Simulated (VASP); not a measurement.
# Li (I4_1/amd) in VASP: a series of runs

Runs on Li. Level: PBE. Tasks: single point, relaxation of cell and atoms.

Everything below comes from runs of VASP 6.6.1. Logs are shortened: lines on timing, memory, paths and dates and some standing lists are left out, and cuts for length are marked.

## 1. The cell of the first run

It takes space group I4_1/amd (No. 141, tetragonal). The conventional cell has a = 5.664 Å, b = 5.664 Å, c = 7.978 Å, α = 90.00°, β = 90.00°, γ = 90.00°. Within 4.4 Å of Li (site symmetry -4m2) lie 16 Li at 3.31 to 3.46 Å. Li (site symmetry 2/m) has 12 Li at 2.83 to 3.32 Å within 3.7 Å.

The cell was generated, and may not be a known phase.

## 2. Single point, PBE

INCAR

```
SYSTEM = Li
ALGO = Fast
EDIFF = 1E-7
ENCUT = 520
GGA = PE
ISIF = 2
ISMEAR = 0
LASPH = .True.
LCHARG = .True.
LELF = .True.
LREAL = .False.
LVHAR = .True.
LWAVE = .False.
NBANDS = 18
NELM = 100
PREC = Accurate
SIGMA = 0.1
```

KPOINTS

```
k-points
0
Gamma
  10 10 10
  0 0 0
```

POSCAR

```
Li
1.0
   -2.8318129371      2.8318129371      3.9887653247
    2.8318129371     -2.8318129371      3.9887653247
    2.8318129371      2.8318129371     -3.9887653247
Li
6
Direct
    0.0000000000      0.0000000000      0.0000000000
    0.7500000000      0.2500000000      0.5000000000
    0.3750000000      0.6250000000      0.7500000000
    0.3750000000      0.1250000000      0.7500000000
    0.3750000000      0.6250000000      0.2500000000
    0.8750000000      0.6250000000      0.2500000000
```

Potentials or basis: VASP PAW PBE potentials, release 64 (Li_sv).

Launch:

```console
$ cat potpaw_PBE.64/Li_sv/POTCAR > POTCAR
$ mpirun -np 1 vasp_std > vasp.out
```

OUTCAR:

```text
SYSTEM = Li
   EDIFF = 1E-7
   ENCUT = 520
   GGA = PE
   ISIF = 2
   ISMEAR = 0
   LASPH = .True.
   LREAL = .False.
   NELM = 100
   PREC = Accurate

 ion  position               nearest neighbor table
   1  0.000  0.000  0.000-
   2  0.750  0.250  0.500-
   3  0.375  0.625  0.750-
   4  0.375  0.125  0.750-
   5  0.375  0.625  0.250-
   6  0.875  0.625  0.250-

  LATTYP: Found a body centered tetragonal cell.
 ALAT       =     5.6636258742
 C/A-ratio  =     1.4085553719

  Lattice vectors:

 A1 = (  -2.8318129371,   2.8318129371,   3.9887653247)
 A2 = (   2.8318129371,  -2.8318129371,   3.9887653247)
 A3 = (   2.8318129371,   2.8318129371,  -3.9887653247)

Analysis of symmetry for initial positions (statically):
=====================================================================
 Subroutine PRICEL returns:
 Original cell was already a primitive cell.

 Routine SETGRP: Setting up the symmetry group for a
 body centered tetragonal supercell.

 Subroutine GETGRP returns: Found 16 space group operations
 (whereof  8 operations were pure point group operations)
 out of a pool of 16 trial point group operations.

The static configuration has the point symmetry D_2d.
 The point group associated with its full space group is D_4h.

Analysis of symmetry for dynamics (positions and initial velocities):
=====================================================================
 Subroutine PRICEL returns:
 Original cell was already a primitive cell.

 Routine SETGRP: Setting up the symmetry group for a
 body centered tetragonal supercell.

 Subroutine GETGRP returns: Found 16 space group operations
 (whereof  8 operations were pure point group operations)
 out of a pool of 16 trial point group operations.

The dynamic configuration has the point symmetry D_2d.
 The point group associated with its full space group is D_4h.

 Subroutine INISYM returns: Found 16 space group operations
 (whereof  8 operations are pure point group operations),
 and found     1 'primitive' translations

----------------------------------------------------------------------------------------

                                     Primitive cell

  volume of cell :     127.9463

  direct lattice vectors                    reciprocal lattice vectors
    -2.831812937  2.831812937  3.988765325     0.000000000  0.176565335  0.125352072
     2.831812937 -2.831812937  3.988765325     0.176565335  0.000000000  0.125352072
     2.831812937  2.831812937 -3.988765325     0.176565335  0.176565335  0.000000000

  length of vectors
     5.652307302  5.652307302  5.652307302     0.216537432  0.216537432  0.249701091

  position of ions in fractional coordinates (direct lattice)
     0.000000000  0.000000000  0.000000000
     0.750000000  0.250000000  0.500000000
     0.375000000  0.625000000  0.750000000
     0.375000000  0.125000000  0.750000000
     0.375000000  0.625000000  0.250000000
     0.875000000  0.625000000  0.250000000

  ion indices of the primitive-cell ions
   primitive index   ion index
                 1           1
                 2           2
                 3           3
                 4           4
                 5           5
                 6           6

----------------------------------------------------------------------------------------

 KPOINTS: k-points

Automatic generation of k-mesh.
 Grid dimensions read from file:
 generate k-points for:   10   10   10

 Generating k-lattice:

  Cartesian coordinates                     Fractional coordinates (reciprocal lattice)
     0.000000000  0.017656534  0.012535207     0.100000000  0.000000000 -0.000000000
     0.017656534  0.000000000  0.012535207     0.000000000  0.100000000 -0.000000000
     0.017656534  0.017656534  0.000000000     0.000000000  0.000000000  0.100000000

  Length of vectors
     0.021653743  0.021653743  0.024970109

  Shift w.r.t. Gamma in fractional coordinates (k-lattice)
     0.000000000  0.000000000  0.000000000

 Subroutine IBZKPT returns following result:
 ===========================================

 Found    102 irreducible k-points:

 Following reciprocal coordinates:
            Coordinates               Weight
  0.000000  0.000000  0.000000      1.000000
  0.100000  0.000000 -0.000000      8.000000
  0.200000  0.000000 -0.000000      8.000000
  0.300000  0.000000 -0.000000      8.000000
  0.400000  0.000000  0.000000      8.000000
  0.500000  0.000000 -0.000000      4.000000
[... 16 lines left out ...]
  0.300000  0.300000 -0.000000      8.000000
  0.400000  0.300000 -0.000000     16.000000
 [... further k-points ...]
   k-points           NKPTS =    102   k-points in BZ     NKDIM =    102   number of bands    NBANDS=     18
   number of dos      NEDOS =    301   number of ions     NIONS =      6
   total plane-waves  NPLWV =  74088
   dimension x,y,z NGX =    42 NGY =   42 NGZ =   42
   dimension x,y,z NGXF=    84 NGYF=   84 NGZF=   84
   ions per type =               6
   NGX,Y,Z   is equivalent  to a cutoff of  12.35, 12.35, 12.35 a.u.
   NGXF,Y,Z  is equivalent  to a cutoff of  24.71, 24.71, 24.71 a.u.
 SYSTEM =  Li
   PREC   = accura    normal or accurate (medium, high low for compatibility)
   ISTART =      0    job   : 0-new  1-cont  2-samecut
   ICHARG =      2    charge: 1-file 2-atom 10-const
   ISPIN  =      1    spin polarized calculation?
   LNONCOLLINEAR =      F non collinear calculations
   LSORBIT =      F    spin-orbit coupling
   LASPH  =      T    aspherical Exc in radial PAW
   ENCUT  =  520.0 eV  38.22 Ry    6.18 a.u.  10.51 10.51 10.51*2*pi/ulx,y,z
   NELM   =    100;   NELMIN=  2; NELMDL= -5     # of ELM steps
   EDIFF  = 0.1E-06   stopping-criterion for ELM
   LREAL  =      F    real-space projection
   EDIFFG = 0.1E-05   stopping-criterion for IOM
   NSW    =      0    number of steps for IOM
   IBRION =     -1    ionic relax: 0-MD 1-quasi-New 2-CG
   NFREE  =      0    steps in history (QN), initial steepest desc. (CG)
   ISIF   =      2    stress and relaxation
   ISYM   =      2    0-nonsym 1-usesym 2-fastsym
   POTIM  = 0.5000    time-step for ionic-motion
   TEBEG  =    0.0;   TEEND  =   0.0 temperature during run
   PSTRESS=    0.0 pullay stress
   NELECT =      18.0000    total number of electrons
   NUPDOWN=      -1.0000    fix difference up-down
   EMIN   =  10.00;   EMAX   =-10.00  energy-range for DOS
   EFERMI =   0.00;   METHOD = LEGACY
   ISMEAR =     0;   SIGMA  =   0.10  broadening in eV -4-tet -1-fermi 0-gaus
   EFERMI_NEDOS =   21; number of points for ismear=-14 and -15
   IALGO  =     68    algorithm
   IMIX   =      4    mixing-type and parameters
     AMIX     =   0.40;   BMIX     =  1.00
     AMIX_MAG =   1.60;   BMIX_MAG =  1.00
  volume/ion in A,a.u.               =      21.32       143.90
  Fermi-wavevector in a.u.,A,eV,Ry     =   0.851445  1.608997  9.863654  0.724958
  Thomas-Fermi vector in A             =   1.967579
   LORBIT       =      0    0 simple, 1 ext, 2 COOP (PROOUT), +10 PAW based schemes
   GGA     = PE    functional components
   LHFCALC =     F    Hartree Fock is set to
   AEXX    =    0.0000 exact exchange contribution
   IVDW    =     0    specifies the selected vdW correction
   LEPSILON=     F    determine dielectric tensor
   LRPA    =     F    only Hartree local field effects (RPA)
 non-spin polarized calculation
 RMM-DIIS sequential band-by-band and
 Gauss-broadening in eV      SIGMA  =   0.10
  energy-cutoff  :      520.00
  volume of cell :      127.95
 maximum number of plane-waves:      3479
   NGX = 21   NGY = 21   NGZ = 21

 number of electron      18.0000000 magnetization

 Free energy of the ion-electron system (eV)
  ---------------------------------------------------
  ext. energy  EPLUGINS =         0.00000000
  ---------------------------------------------------
  free energy    TOTEN  =       -11.14348012 eV

  energy without entropy =      -11.12989309  energy(sigma->0) =      -11.13668661

 E-fermi :   0.4772     XC(G=0):  -6.9082

 val. band max:        0.4329630015   @ k =  -0.2000   0.5000   0.1000
 cond. band min:       0.4777967202   @ k =  -0.4000   0.4000   0.4000
 fundamental gap:      0.0448337187
 Fermi energy:         0.4772338283

 k-point     1 :       0.0000    0.0000    0.0000
  band No.  band energies     occupation
      1     -46.2261      2.00000
      2     -46.2233      2.00000
      3     -46.0817      2.00000
      4     -46.0533      2.00000
      5     -46.0533      2.00000
      6     -46.0530      2.00000
[... 10 lines left out ...]
     17       4.6883      0.00000
     18       6.0244      0.00000

 k-point     2 :       0.1000    0.0000   -0.0000
  band No.  band energies     occupation
      1     -46.2261      2.00000
      2     -46.2233      2.00000
      3     -46.0812      2.00000
      4     -46.0537      2.00000
      5     -46.0533      2.00000
      6     -46.0531      2.00000
[... 10 lines left out ...]
     17       4.8590      0.00000
     18       6.1252      0.00000

 k-point     3 :       0.2000    0.0000   -0.0000
  band No.  band energies     occupation
      1     -46.2259      2.00000
      2     -46.2235      2.00000
      3     -46.0798      2.00000
      4     -46.0552      2.00000
      5     -46.0533      2.00000
      6     -46.0531      2.00000
[... 10 lines left out ...]
     17       5.2554      0.00000
     18       6.5187      0.00000

 k-point     4 :       0.3000    0.0000   -0.0000
  band No.  band energies     occupation
      1     -46.2256      2.00000
      2     -46.2237      2.00000
      3     -46.0778      2.00000
      4     -46.0573      2.00000
      5     -46.0533      2.00000
      6     -46.0530      2.00000
[... 10 lines left out ...]
     17       5.5152      0.00000
     18       7.5055      0.00000

 k-point     5 :       0.4000    0.0000    0.0000
  band No.  band energies     occupation
      1     -46.2254      2.00000
      2     -46.2239      2.00000
      3     -46.0757      2.00000
      4     -46.0594      2.00000
      5     -46.0533      2.00000
      6     -46.0531      2.00000
[... 10 lines left out ...]
     17       5.6406      0.00000
     18       7.6257      0.00000

 k-point     6 :       0.5000    0.0000   -0.0000
  band No.  band energies     occupation
      1     -46.2253      2.00000
      2     -46.2240      2.00000
      3     -46.0747      2.00000
      4     -46.0603      2.00000
      5     -46.0532      2.00000
      6     -46.0530      2.00000
[... 10 lines left out ...]
     17       5.6918      0.00000
     18       7.3835      0.00000

 k-point     7 :       0.1000    0.1000   -0.0000
  band No.  band energies     occupation
      1     -46.2260      2.00000
      2     -46.2234      2.00000
      3     -46.0804      2.00000
      4     -46.0545      2.00000
      5     -46.0533      2.00000
      6     -46.0531      2.00000
[... 10 lines left out ...]
     17       5.1258      0.00000
     18       6.1170      0.00000

 k-point     8 :       0.2000    0.1000   -0.0000
  band No.  band energies     occupation
      1     -46.2258      2.00000
      2     -46.2236      2.00000
      3     -46.0787      2.00000
      4     -46.0562      2.00000
      5     -46.0532      2.00000
      6     -46.0531      2.00000
[... 10 lines left out ...]
     17       5.5339      0.00000
     18       6.4571      0.00000
[... 229 lines left out ...]
     17       6.5737      0.00000
     18       7.3649      0.00000

 k-point    20 :      -0.4000    0.2000    0.0000
  band No.  band energies     occupation
      1     -46.2254      2.00000
      2     -46.2239      2.00000
      3     -46.0753      2.00000
      4     -46.0599      2.00000
      5     -46.0532      2.00000
      6     -46.0530      2.00000
[... 10 lines left out ...]
     17       6.1613      0.00000
     18       6.7857      0.00000

 k-point    21 :      -0.3000    0.2000    0.0000
  band No.  band energies     occupation
      1     -46.2256      2.00000
      2     -46.2237      2.00000
      3     -46.0774      2.00000
      4     -46.0577      2.00000
      5     -46.0532      2.00000
      6     -46.0530      2.00000
[... 10 lines left out ...]
     17       5.7893      0.00000
     18       6.3267      0.00000

 k-point    22 :      -0.2000    0.2000    0.0000
  band No.  band energies     occupation
      1     -46.2258      2.00000
      2     -46.2236      2.00000
      3     -46.0791      2.00000
      4     -46.0560      2.00000
      5     -46.0532      2.00000
      6     -46.0530      2.00000
[... 10 lines left out ...]
     17       5.4512      0.00000
     18       6.0944      0.00000

 k-point    23 :       0.3000    0.3000   -0.0000
  band No.  band energies     occupation
      1     -46.2251      2.00000
      2     -46.2242      2.00000
      3     -46.0726      2.00000
      4     -46.0626      2.00000
      5     -46.0532      2.00000
      6     -46.0531      2.00000
[... 10 lines left out ...]
     17       6.4438      0.00000
     18       7.7729      0.00000

 k-point    24 :       0.4000    0.3000   -0.0000
  band No.  band energies     occupation
      1     -46.2249      2.00000
      2     -46.2243      2.00000
      3     -46.0710      2.00000
      4     -46.0641      2.00000
      5     -46.0532      2.00000
      6     -46.0531      2.00000
[... 10 lines left out ...]
     17       6.8726      0.00000
     18       8.0996      0.00000

 [... further k-points ...]

------------------------ aborting loop because EDIFF is reached ----------------------------------------

  FORCE on cell =-STRESS in cart. coord.  units (eV):
  Direction    XX          YY          ZZ          XY          YZ          ZX
  --------------------------------------------------------------------------------------
  -------------------------------------------------------------------------------------
  Total       -0.0709548     -0.0709548     -0.0397065      0.0000000     -0.0000000      0.0000000
  in kB       -0.8885153     -0.8885153     -0.4972155      0.0000000     -0.0000000      0.0000000
  external PRESSURE =      -0.7580821 kB  Pullay stress =       0.0000000 kB

 VOLUME and BASIS-vectors are now :
 -----------------------------------------------------------------------------
  energy-cutoff  :      520.00
  volume of cell :      127.95
      direct lattice vectors                 reciprocal lattice vectors
    -2.831812937  2.831812937  3.988765325     0.000000000  0.176565335  0.125352072
     2.831812937 -2.831812937  3.988765325     0.176565335  0.000000000  0.125352072
     2.831812937  2.831812937 -3.988765325     0.176565335  0.176565335  0.000000000

 POSITION                                       TOTAL-FORCE (eV/Angst)
 -----------------------------------------------------------------------------------
      0.00000      0.00000      0.00000        -0.000000      0.000000      0.000000
      0.00000      2.83181      1.99438         0.000000     -0.000000     -0.000000
      2.83181      1.41591      0.99719        -0.000000      0.000000      0.000000
      1.41591      2.83181     -0.99719        -0.000000      0.000000      0.000000
      1.41591     -0.00000      2.99157        -0.000000      0.000000      0.000000
      0.00000      1.41591      4.98596        -0.000000      0.000000      0.000000
 -----------------------------------------------------------------------------------
    total drift:                               -0.000000      0.000000      0.000000

  FREE ENERGIE OF THE ION-ELECTRON SYSTEM (eV)
  ---------------------------------------------------
  free  energy   TOTEN  =       -11.1434801224 eV

  energy  without entropy=      -11.1298930906  energy(sigma->0) =      -11.13668661
```

It took 6.9 min on 1 thread of Intel Xeon Platinum 8259CL at 2.50GHz (Skylake/Cascade Lake), shared host; peak memory 0.34 GiB.

What came out:

```
Free energy            : -11.1435 eV
Band gap on the k mesh : zero (bands 9 and 10 overlap by 2.19 eV)
```

Levels at points of the mesh, in eV from the Fermi level:
```csv
k point,band 5,band 6,band 7,band 8,band 9,band 10,band 11,band 12,band 13,band 14
"(0.00, 0.00, 0.00)",-46.53,-46.53,-3.48,0.45,1.12,1.12,1.12,2.67,2.67,2.67
"(0.50, 0.00, 0.00)",-46.53,-46.53,-2.17,-2.14,0.57,0.87,0.89,1.94,1.95,3.36
"(0.50, 0.50, 0.00)",-46.53,-46.53,-1.71,-1.71,-0.14,-0.14,0.29,0.29,5.57,5.57
"(0.50, 0.50, 0.50)",-46.53,-46.53,-1.70,-1.70,-0.15,-0.15,0.27,0.27,5.55,5.55
```

Caveat: the cutoff is under 1.25 times the usual one of these potentials, so pressure, stress and relaxed cells hold a basis-set (Pulay) error.

## 3. Single point, PBE

INCAR

```
PREC = Accurate
ENCUT = 520
EDIFF = 1E-6
ISMEAR = 0
SIGMA = 0.1
LREAL = False
LASPH = True
NELM = 80
ALGO = Fast
ISIF = 2
LWAVE = False
LCHARG = False
GGA = PE
NBANDS = 18
```

KPOINTS

```
Automatic mesh
0
Gamma
  10 10 10
```

POSCAR is that of step 2.

Potentials or basis: VASP PAW PBE potentials, release 64 (Li_sv).

Launch:

```console
$ cat potpaw_PBE.64/Li_sv/POTCAR > POTCAR
$ mpirun -np 1 vasp_std > vasp.out
```

Run time: 6 min. Hardware: 1 thread of Intel Xeon Platinum 8259CL at 2.50GHz (Skylake/Cascade Lake), shared host; peak memory 0.34 GiB.

It converged, with:

| Property | Result |
| --- | --- |
| Free energy | -11.1435 eV |
| Band gap on the k mesh | zero (bands 9 and 10 overlap by 2.19 eV) |

Levels at points of the mesh, in eV from the Fermi level:
```csv
k point,band 5,band 6,band 7,band 8,band 9,band 10,band 11,band 12,band 13,band 14
"(0.00, 0.00, 0.00)",-46.53,-46.53,-3.48,0.45,1.12,1.12,1.12,2.67,2.67,2.67
"(0.50, 0.00, 0.00)",-46.53,-46.53,-2.17,-2.14,0.57,0.87,0.89,1.94,1.95,3.36
"(0.50, 0.50, 0.00)",-46.53,-46.53,-1.71,-1.71,-0.14,-0.14,0.29,0.29,5.57,5.57
"(0.50, 0.50, 0.50)",-46.53,-46.53,-1.70,-1.70,-0.15,-0.15,0.27,0.27,5.55,5.55
```

Caveat: the cutoff is under 1.25 times the usual one of these potentials, so pressure, stress and relaxed cells hold a basis-set (Pulay) error.

## 4. Relaxation of cell and atoms, PBE

INCAR

```
SYSTEM = Li
  PREC = Accurate
  ENCUT = 600
  EDIFF = 1E-6
  ISMEAR = 0
  SIGMA = 0.1
  LREAL = .FALSE.
  LASPH = .TRUE.
  NELM = 80
  ALGO = Fast
  ISIF = 3
  LWAVE = .FALSE.
  LCHARG = .FALSE.
  GGA = PE
  IBRION = 2
  NSW = 100
  EDIFFG = -0.01
```

KPOINTS

```
Automatic mesh
0
G
  10 10 10
  0 0 0
```

POSCAR is that of step 3.

Launch:

```console
$ cat potpaw_PBE.64/Li_sv/POTCAR > POTCAR
$ mpirun -np 1 vasp_std > vasp.out
```

It took 7.6 min on 1 thread of Intel Xeon Platinum 8259CL at 2.50GHz (Skylake/Cascade Lake), shared host; peak memory 0.41 GiB.

The run converged. Its results:

```yaml
Free_energy: -11.1425 eV
Relaxed_volume: 21.15 Å³/atom
Relaxed_cell: a = 5.637 Å, b = 5.637 Å, c = 5.637 Å, α = 119.90°, β = 119.90°, γ = 90.17°
Space_group_after_relaxing_to_0.1_Å: Fd-3m (No. 227)
Energy_gained_by_relaxing: 0.1 meV/atom
Ionic_steps: 3
Pressure_after_relaxing: 0.0 GPa
Band_gap_on_the_k_mesh: zero (bands 9 and 10 overlap by 2.20 eV)
```

Step by step:
| step | energy change (eV) | largest force (eV/Å) | pressure (GPa) | volume (Å³) |
| --- | --- | --- | --- | --- |
| 1 | 0.0000 | 0.0000 | -0.11 | 127.95 |
| 2 | -0.0002 | 0.0000 | -0.09 | 127.68 |
| 3 | -0.0004 | 0.0000 | -0.01 | 126.88 |

Final structure:
```xyz
6
Lattice="-2.8229 2.8229 3.9803 2.8229 -2.8229 3.9803 2.8229 2.8229 -3.9803" Properties=species:S:1:pos:R:3 pbc="T T T"
Li    0.0000    0.0000    0.0000
Li    0.0000    2.8229    1.9901
Li    2.8229    1.4115    0.9951
Li    1.4115    2.8229   -0.9951
Li    1.4115    0.0000    2.9852
Li    0.0000    1.4115    4.9753
```

Levels at points of the mesh, in eV from the Fermi level:
```tsv
k point	band 5	band 6	band 7	band 8	band 9	band 10	band 11	band 12	band 13
(0.00, 0.00, 0.00)	-46.51	-46.51	-3.49	0.45	1.13	1.13	1.13	2.68	2.69
(0.50, 0.00, 0.00)	-46.51	-46.51	-2.17	-2.15	0.57	0.87	0.88	1.95	1.96
(0.50, 0.50, 0.00)	-46.51	-46.51	-1.72	-1.72	-0.14	-0.14	0.29	0.29	5.60
(0.50, 0.50, 0.50)	-46.51	-46.51	-1.71	-1.71	-0.15	-0.15	0.28	0.28	5.58
```

Caveat: the cutoff is under 1.25 times the usual one of these potentials, so pressure, stress and relaxed cells hold a basis-set (Pulay) error.

The gap in the log of VASP goes by the Fermi energy; the results here count the filled bands.